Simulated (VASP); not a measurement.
# W (Fm-3m) in VASP: notebook

The runs below take W through relaxation of cell and atoms, single point, with PBE.

Everything below comes from runs of VASP 6.6.1. Logs are shortened: lines on timing, memory, paths and dates and some standing lists are left out, and cuts for length are marked.

**1. The cell of the first run**

It takes space group Fm-3m (No. 225, cubic). Conventional cell: a = 3.992 Å, b = 3.992 Å, c = 3.992 Å, α = 90.00°, β = 90.00°, γ = 90.00°. Within 3.7 Å of W (site symmetry m-3m) lie 12 W at 2.82 Å.

This isn't the form of W at room conditions, which is bcc.

**2. Relaxation of cell and atoms, PBE**

File INCAR:

```
SYSTEM = W
ALGO = Normal ; EDIFF = 1E-7
EDIFFG = -0.05 ; ENCUT = 500
GGA = PE ; GGA_COMPAT = .False.
IBRION = 2 ; ISIF = 3
ISMEAR = 0 ; LASPH = .True.
LCHARG = .False. ; LREAL = .False.
LWAVE = .False. ; NELM = 120
NELMIN = 4 ; NSW = 100
PREC = Accurate ; SIGMA = 0.1
```

File KPOINTS:

```
k-points
0
Gamma
  8 8 8
  0 0 0
```

File POSCAR:

```
W
1.0
    0.0000000000      1.9958246225      1.9958246225
    1.9958246225      0.0000000000      1.9958246225
    1.9958246225      1.9958246225      0.0000000000
W
1
Direct
    0.0000000000      0.0000000000      0.0000000000
```

Potentials or basis: VASP PAW PBE potentials, release 64 (W_sv).

Launch:

```console
> cat potpaw_PBE.64/W_sv/POTCAR > POTCAR
> mpirun -np 1 vasp_std > vasp.out
```

OUTCAR:

```text
SYSTEM = W
   EDIFF = 1E-7
   EDIFFG = -0.05
   ENCUT = 500
   GGA = PE
   IBRION = 2
   ISIF = 3
   ISMEAR = 0
   LASPH = .True.
   LREAL = .False.
   NELM = 120
   NELMIN = 4
   NSW = 100
   PREC = Accurate

 ion  position               nearest neighbor table
   1  0.000  0.000  0.000-

  LATTYP: Found a face centered cubic cell.
 ALAT       =     3.9916492450

  Lattice vectors:

 A1 = (   0.0000000000,   1.9958246225,   1.9958246225)
 A2 = (   1.9958246225,   0.0000000000,   1.9958246225)
 A3 = (   1.9958246225,   1.9958246225,   0.0000000000)

Analysis of symmetry for initial positions (statically):
=====================================================================
 Subroutine PRICEL returns:
 Original cell was already a primitive cell.

 Routine SETGRP: Setting up the symmetry group for a
 face centered cubic supercell.

 Subroutine GETGRP returns: Found 48 space group operations
 (whereof 48 operations were pure point group operations)
 out of a pool of 48 trial point group operations.

The static configuration has the point symmetry O_h .

Analysis of symmetry for dynamics (positions and initial velocities):
=====================================================================
 Subroutine PRICEL returns:
 Original cell was already a primitive cell.

 Routine SETGRP: Setting up the symmetry group for a
 face centered cubic supercell.

 Subroutine GETGRP returns: Found 48 space group operations
 (whereof 48 operations were pure point group operations)
 out of a pool of 48 trial point group operations.

The dynamic configuration has the point symmetry O_h .

 Subroutine INISYM returns: Found 48 space group operations
 (whereof 48 operations are pure point group operations),
 and found     1 'primitive' translations

----------------------------------------------------------------------------------------

                                     Primitive cell

  volume of cell :      15.9000

  direct lattice vectors                    reciprocal lattice vectors
     0.000000000  1.995824623  1.995824623    -0.250523014  0.250523014  0.250523014
     1.995824623  0.000000000  1.995824623     0.250523014 -0.250523014  0.250523014
     1.995824623  1.995824623  0.000000000     0.250523014  0.250523014 -0.250523014

  length of vectors
     2.822522249  2.822522249  2.822522249     0.433918589  0.433918589  0.433918589

  position of ions in fractional coordinates (direct lattice)
     0.000000000  0.000000000  0.000000000

  ion indices of the primitive-cell ions
   primitive index   ion index
                 1           1

----------------------------------------------------------------------------------------

 KPOINTS: k-points

Automatic generation of k-mesh.
 Grid dimensions read from file:
 generate k-points for:    8    8    8

 Generating k-lattice:

  Cartesian coordinates                     Fractional coordinates (reciprocal lattice)
    -0.031315377  0.031315377  0.031315377     0.125000000  0.000000000  0.000000000
     0.031315377 -0.031315377  0.031315377     0.000000000  0.125000000  0.000000000
     0.031315377  0.031315377 -0.031315377     0.000000000  0.000000000  0.125000000

  Length of vectors
     0.054239824  0.054239824  0.054239824

  Shift w.r.t. Gamma in fractional coordinates (k-lattice)
     0.000000000  0.000000000  0.000000000

 Subroutine IBZKPT returns following result:
 ===========================================

 Found     29 irreducible k-points:

 Following reciprocal coordinates:
            Coordinates               Weight
  0.000000  0.000000  0.000000      1.000000
  0.125000  0.000000  0.000000      8.000000
  0.250000  0.000000  0.000000      8.000000
  0.375000  0.000000  0.000000      8.000000
  0.500000  0.000000  0.000000      4.000000
  0.125000  0.125000  0.000000      6.000000
[... 16 lines left out ...]
  0.500000  0.250000  0.125000     48.000000
 -0.375000  0.250000  0.125000     24.000000
 [... further k-points ...]
   k-points           NKPTS =     29   k-points in BZ     NKDIM =     29   number of bands    NBANDS=     11
   number of dos      NEDOS =    301   number of ions     NIONS =      1
   total plane-waves  NPLWV =  13824
   dimension x,y,z NGX =    24 NGY =   24 NGZ =   24
   dimension x,y,z NGXF=    48 NGYF=   48 NGZF=   48
   ions per type =               1
   NGX,Y,Z   is equivalent  to a cutoff of  14.14, 14.14, 14.14 a.u.
   NGXF,Y,Z  is equivalent  to a cutoff of  28.27, 28.27, 28.27 a.u.
 SYSTEM =  W
   PREC   = accura    normal or accurate (medium, high low for compatibility)
   ISTART =      0    job   : 0-new  1-cont  2-samecut
   ICHARG =      2    charge: 1-file 2-atom 10-const
   ISPIN  =      1    spin polarized calculation?
   LNONCOLLINEAR =      F non collinear calculations
   LSORBIT =      F    spin-orbit coupling
   LASPH  =      T    aspherical Exc in radial PAW
   ENCUT  =  500.0 eV  36.75 Ry    6.06 a.u.   5.15  5.15  5.15*2*pi/ulx,y,z
   NELM   =    120;   NELMIN=  4; NELMDL= -5     # of ELM steps
   EDIFF  = 0.1E-06   stopping-criterion for ELM
   LREAL  =      F    real-space projection
   EDIFFG = -.5E-01   stopping-criterion for IOM
   NSW    =    100    number of steps for IOM
   IBRION =      2    ionic relax: 0-MD 1-quasi-New 2-CG
   NFREE  =      1    steps in history (QN), initial steepest desc. (CG)
   ISIF   =      3    stress and relaxation
   ISYM   =      2    0-nonsym 1-usesym 2-fastsym
   POTIM  = 0.5000    time-step for ionic-motion
   TEBEG  =    0.0;   TEEND  =   0.0 temperature during run
   PSTRESS=    0.0 pullay stress
   NELECT =      14.0000    total number of electrons
   NUPDOWN=      -1.0000    fix difference up-down
   EMIN   =  10.00;   EMAX   =-10.00  energy-range for DOS
   EFERMI =   0.00;   METHOD = LEGACY
   ISMEAR =     0;   SIGMA  =   0.10  broadening in eV -4-tet -1-fermi 0-gaus
   EFERMI_NEDOS =   21; number of points for ismear=-14 and -15
   IALGO  =     38    algorithm
   IMIX   =      4    mixing-type and parameters
     AMIX     =   0.40;   BMIX     =  1.00
     AMIX_MAG =   1.60;   BMIX_MAG =  1.00
  volume/ion in A,a.u.               =      15.90       107.30
  Fermi-wavevector in a.u.,A,eV,Ry     =   1.569104  2.965177 33.498743  2.462088
  Thomas-Fermi vector in A             =   2.671036
   LORBIT       =      0    0 simple, 1 ext, 2 COOP (PROOUT), +10 PAW based schemes
   GGA     = PE    functional components
   LHFCALC =     F    Hartree Fock is set to
   AEXX    =    0.0000 exact exchange contribution
   IVDW    =     0    specifies the selected vdW correction
   LEPSILON=     F    determine dielectric tensor
   LRPA    =     F    only Hartree local field effects (RPA)
 conjugate gradient relaxation of ions
 non-spin polarized calculation
 Gauss-broadening in eV      SIGMA  =   0.10
  energy-cutoff  :      500.00
  volume of cell :       15.90
 maximum number of plane-waves:       415
 NGX is ok and might be reduce to    24

--------------------------------------- Ionic step        1  -------------------------------------------

 number of electron      14.0000000 magnetization

 Free energy of the ion-electron system (eV)
  ---------------------------------------------------
  ext. energy  EPLUGINS =         0.00000000
  ---------------------------------------------------
  free energy    TOTEN  =       -12.46525654 eV

  energy without entropy =      -12.45616194  energy(sigma->0) =      -12.46070924

------------------------ aborting loop because EDIFF is reached ----------------------------------------

  FORCE on cell =-STRESS in cart. coord.  units (eV):
  Direction    XX          YY          ZZ          XY          YZ          ZX
  --------------------------------------------------------------------------------------
  -------------------------------------------------------------------------------------
  Total        1.1407235      1.1407235      1.1407235      0.0000000      0.0000000      0.0000000
  in kB      114.9459935    114.9459935    114.9459935      0.0000000      0.0000000      0.0000000
  external PRESSURE =     114.9459935 kB  Pullay stress =       0.0000000 kB
[... 20 lines left out ...]
  energy  without entropy=      -12.4561619447  energy(sigma->0) =      -12.46070924

--------------------------------------- Ionic step        2  -------------------------------------------

 number of electron      14.0000002 magnetization

 E-fermi :   8.7989     XC(G=0): -12.7301

 val. band max:        8.7629224037   @ k =  -0.1250   0.1250   0.0000
 cond. band min:       8.8092861953   @ k =   0.2500   0.1250   0.0000
 fundamental gap:      0.0463637916
 Fermi energy:         8.7989284413

 k-point     1 :       0.0000    0.0000    0.0000
  band No.  band energies     occupation
      1     -65.1314      2.00000
      2     -28.8909      2.00000
      3     -28.8909      2.00000
      4     -28.8909      2.00000
      5       0.4973      2.00000
      6       8.3782      2.00000
      7       8.3782      2.00000
      8       8.3782      2.00000
      9      10.9679      0.00000
     10      10.9679      0.00000
     11      21.3994      0.00000
[... 389 lines left out ...]
  energy  without entropy=      -12.4776128585  energy(sigma->0) =      -12.48191302

--------------------------------------- Ionic step        4  -------------------------------------------

 number of electron      14.0000002 magnetization

 Free energy of the ion-electron system (eV)
  ---------------------------------------------------
  ext. energy  EPLUGINS =         0.00000000
  ---------------------------------------------------
  free energy    TOTEN  =       -12.48625636 eV

  energy without entropy =      -12.47763522  energy(sigma->0) =      -12.48194579

 E-fermi :  10.3374     XC(G=0): -13.4076

 val. band max:       10.3335099913   @ k =   0.2500   0.1250   0.0000
 cond. band min:      10.3938471058   @ k =   0.1250   0.1250   0.0000
 fundamental gap:      0.0603371144
 Fermi energy:        10.3374214421

 k-point     1 :       0.0000    0.0000    0.0000
  band No.  band energies     occupation
      1     -63.2937      2.00000
      2     -26.9295      2.00000
      3     -26.9295      2.00000
      4     -26.9295      2.00000
      5       1.4496      2.00000
      6       9.8520      2.00000
      7       9.8520      2.00000
      8       9.8520      2.00000
      9      12.9514      0.00000
     10      12.9514      0.00000
     11      23.1879      0.00000
[... 350 lines left out ...]
  FREE ENERGIE OF THE ION-ELECTRON SYSTEM (eV)
  ---------------------------------------------------
  free  energy   TOTEN  =       -12.4862563603 eV

  energy  without entropy=      -12.4776352163  energy(sigma->0) =      -12.48194579

 reached required accuracy - stopping structural energy minimisation
```

It took 16 s on 1 thread of Intel Xeon 8481C, shared host; peak memory 0.14 GiB.

What came out:

- Free energy: -12.4863 eV
- Relaxed volume: 16.50 Å³/atom
- Relaxed cell: a = 2.858 Å, b = 2.858 Å, c = 2.858 Å, α = 60.00°, β = 60.00°, γ = 60.00°
- Space group after relaxing (to 0.1 Å): Fm-3m (No. 225)
- Energy gained by relaxing: 21.0 meV/atom
- Ionic steps: 4
- Pressure after relaxing: 0.0 GPa
- Band gap on the k mesh: zero (bands 7 and 8 overlap by 3.57 eV)

Step by step:
| step | energy change (eV) | largest force (eV/Å) | pressure (GPa) | volume (Å³) |
| --- | --- | --- | --- | --- |
| 1 | 0.0000 | 0.0000 | 11.49 | 15.90 |
| 2 | 0.1884 | 0.0000 | -27.72 | 18.67 |
| 3 | -0.0210 | 0.0000 | -0.48 | 16.53 |
| 4 | -0.0210 | 0.0000 | -0.01 | 16.50 |

Final structure:
```xyz
1
Lattice="0.0000 2.0208 2.0208 2.0208 0.0000 2.0208 2.0208 2.0208 0.0000" Properties=species:S:1:pos:R:3 pbc="T T T"
W     0.0000    0.0000    0.0000
```

Caveat: spin-orbit coupling is left out, which moves the levels of the heavy elements.

**3. Single point, PBE**

File INCAR:

```
PREC = Accurate
ENCUT = 500
EDIFF = 1E-6
ISMEAR = 0
SIGMA = 0.1
LREAL = False
LASPH = True
NELM = 120
ALGO = Normal
ISIF = 2
LWAVE = False
LCHARG = False
GGA = PE
NBANDS = 13
GGA_COMPAT = False
```

File KPOINTS:

```
Automatic mesh
0
Gamma
  8 8 8
```

POSCAR is that of step 2.

Potentials or basis: VASP PAW PBE potentials, release 64 (W_sv).

Launch:

```console
> cat potpaw_PBE.64/W_sv/POTCAR > POTCAR
> mpirun -np 1 vasp_std > vasp.out
```

OUTCAR:

```text
PREC = Accurate
   ENCUT = 500
   EDIFF = 1E-6
   ISMEAR = 0
   LREAL = False
   LASPH = True
   NELM = 120
   ISIF = 2
   GGA = PE

 ion  position               nearest neighbor table
   1  0.000  0.000  0.000-

  LATTYP: Found a face centered cubic cell.
 ALAT       =     3.9916492450

  Lattice vectors:

 A1 = (   0.0000000000,   1.9958246225,   1.9958246225)
 A2 = (   1.9958246225,   0.0000000000,   1.9958246225)
 A3 = (   1.9958246225,   1.9958246225,   0.0000000000)

Analysis of symmetry for initial positions (statically):
=====================================================================
 Subroutine PRICEL returns:
 Original cell was already a primitive cell.

 Routine SETGRP: Setting up the symmetry group for a
 face centered cubic supercell.

 Subroutine GETGRP returns: Found 48 space group operations
 (whereof 48 operations were pure point group operations)
 out of a pool of 48 trial point group operations.

The static configuration has the point symmetry O_h .

Analysis of symmetry for dynamics (positions and initial velocities):
=====================================================================
 Subroutine PRICEL returns:
[... 169 lines left out ...]
      5       1.7728      2.00000
      6      10.3213      2.00000
      7      10.3213      2.00000
      8      10.3213      2.00000
      9      13.5915      0.00000
     10      13.5915      0.00000
     11      23.7485      0.00000
     12      29.1351      0.00000
     13      29.1351      0.00000
[... 354 lines left out ...]
  band No.  band energies     occupation
      1     -62.5625      2.00000
      2     -27.3926      2.00000
      3     -26.8017      2.00000
      4     -26.5693      2.00000
      5       6.7869      2.00000
      6       8.2539      2.00000
      7      10.0216      2.00000
      8      11.6354      0.00000
      9      15.6338      0.00000
     10      19.0799      0.00000
     11      20.5030      0.00000
     12      26.8399      0.00000
     13      28.4018      0.00000

 [... further k-points ...]

------------------------ aborting loop because EDIFF is reached ----------------------------------------

  FORCE on cell =-STRESS in cart. coord.  units (eV):
  Direction    XX          YY          ZZ          XY          YZ          ZX
  --------------------------------------------------------------------------------------
  -------------------------------------------------------------------------------------
  Total        1.1414475      1.1414475      1.1414475     -0.0000000     -0.0000000      0.0000000
  in kB      115.0189494    115.0189494    115.0189494     -0.0000000     -0.0000000      0.0000000
  external PRESSURE =     115.0189494 kB  Pullay stress =       0.0000000 kB

 VOLUME and BASIS-vectors are now :
 -----------------------------------------------------------------------------
  energy-cutoff  :      500.00
  volume of cell :       15.90
      direct lattice vectors                 reciprocal lattice vectors
     0.000000000  1.995824623  1.995824623    -0.250523014  0.250523014  0.250523014
     1.995824623  0.000000000  1.995824623     0.250523014 -0.250523014  0.250523014
     1.995824623  1.995824623  0.000000000     0.250523014  0.250523014 -0.250523014

 POSITION                                       TOTAL-FORCE (eV/Angst)
 -----------------------------------------------------------------------------------
      0.00000      0.00000      0.00000         0.000000      0.000000     -0.000000
 -----------------------------------------------------------------------------------
    total drift:                               -0.000000      0.000000     -0.000000

  FREE ENERGIE OF THE ION-ELECTRON SYSTEM (eV)
  ---------------------------------------------------
  free  energy   TOTEN  =       -12.4652566859 eV

  energy  without entropy=      -12.4561618304  energy(sigma->0) =      -12.46070926
```

It took 5.4 s on 1 thread of Intel Xeon 8481C, shared host; peak memory 0.14 GiB.

What came out:

| Property | Result |
| --- | --- |
| Free energy | -12.4653 eV |
| Pressure | 11.5 GPa |
| Band gap on the k mesh | zero (bands 7 and 8 overlap by 3.83 eV) |

Caveat: the cell stands under pressure; spin-orbit coupling is left out, which moves the levels of the heavy elements.

The gap in the log of VASP goes by the Fermi energy; the results here count the filled bands.